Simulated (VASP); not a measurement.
Pr2B:

```
CELL_PARAMETERS angstrom
2.70849 -3.04794 0.00000
2.70849 3.04794 0.00000
0.00000 0.00000 4.52758
ATOMIC_POSITIONS crystal
Pr 0.00000 0.50000 0.50000
Pr 0.50000 0.00000 0.50000
B 0.50000 0.50000 0.00000
```

The cell was generated, and may not be a known phase.

* Program: VASP 6.6.1
* Task: relaxation of cell and atoms
* Functional: PBE
* Potentials or basis: VASP PAW PBE potentials, release 64 (Pr_3, B), 4f in core
* Cutoff: 500 eV
* k mesh: 5 × 5 × 4
* Occupations: gaussian, width 0.2 eV
* Spin: no spin polarisation

At the start: pressure 7.7 GPa; volume 24.92 Å³/atom.

Question: How do energy, volume and symmetry change on relaxing?

Answer: Over 6 steps the energy falls by 1058.8 meV/atom and the volume is 25.21 Å³/atom (+1.2 %); space group Cmmm (No. 65, to 0.1 Å) before, P4/mmm (No. 123, to 0.1 Å).

The path:
```
step  energy change (eV)  largest force (eV/Å)  pressure (GPa)  volume (Å³)
   1              0.0000                0.0000            7.73        74.75
   2             -2.8547                0.0000           -5.19        85.05
   3             -2.8963                0.0000           -5.44        85.64
   4             -3.1673                0.0000            0.78        74.84
   5             -3.1676                0.0000            0.54        75.13
   6             -3.1763                0.0000            0.14        75.62
```

Final structure:
```xyz
3
Lattice="3.3609 -3.3401 0.0000 3.3609 3.3401 0.0000 0.0000 0.0000 3.3682" Properties=species:S:1:pos:R:3 pbc="T T T"
Pr    1.6805    1.6700    1.6841
Pr    1.6805   -1.6700    1.6841
B     3.3609    0.0000    0.0000
```

Caveat: a cell axis changed by over 15 % at a fixed basis, so the end point is rough.

The PBE cell relaxation behind this (3 atoms in its input) took 2.4 min on one MPI rank of Intel Xeon Platinum 8488C (Sapphire Rapids). Command: `mpirun -np 1 vasp_std > vasp.out`. The host was shared, so the time is rough.
